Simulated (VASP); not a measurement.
V4O: single point with PBE

The system is V4O, a slab with vacuum.

```xyz
5
Lattice="2.9972 0.0000 0.0000 0.0000 2.9972 0.0000 0.0000 0.0000 21.3334" Properties=species:S:1:pos:R:3 pbc="T T T"
V     1.4986    1.4986    4.0000
V     0.0000    0.0000    5.4986
V     1.4986    1.4986    6.9700
V     0.0000    0.0000    8.3334
O     1.4986    1.4986    9.7034
```

```
Program                : VASP 6.6.1
Task                   : single point
Functional             : PBE
Potentials or basis    : VASP PAW PBE potentials, release 64 (V_sv, O)
Cutoff                 : 520 eV
k mesh                 : 9 × 9 × 1
Occupations            : gaussian, width 0.1 eV
Spin                   : no spin polarisation
Dipole correction      : yes
Further INCAR settings : ALGO = Normal; EDIFF = 1e-07; NBANDS = 37
```

```yaml
Largest_force: 5.053 eV/Å
Band_gap_on_the_k_mesh: zero (band 29 reaches -0.78 eV, above the bottom of band 30 at -0.83 eV)
```

Forces on the atoms (eV/Å):
```
V    0.000  0.000  0.689
V    0.000  0.000 -0.528
V    0.000  0.000 -0.214
V    0.000  0.000  5.053
O    0.000  0.000 -5.001
```

Levels at points of the mesh, in eV from the Fermi level:
```
           k point  band 26  band 27  band 28  band 29  band 30  band 31  band 32  band 33
(0.00, 0.00, 0.00)    -0.10    -0.07     0.01     0.05     0.10     0.10     0.27     0.27
```

It took 110 s on 1 thread of Intel(R) Xeon(R) 6975P-C (Granite Rapids) (shared host), peak memory 0.33 GiB.

Caveat: the run has no spin polarisation. With open d or f shells a metallic result of PBE can be an artefact of self-interaction; +U or a hybrid may open a gap.
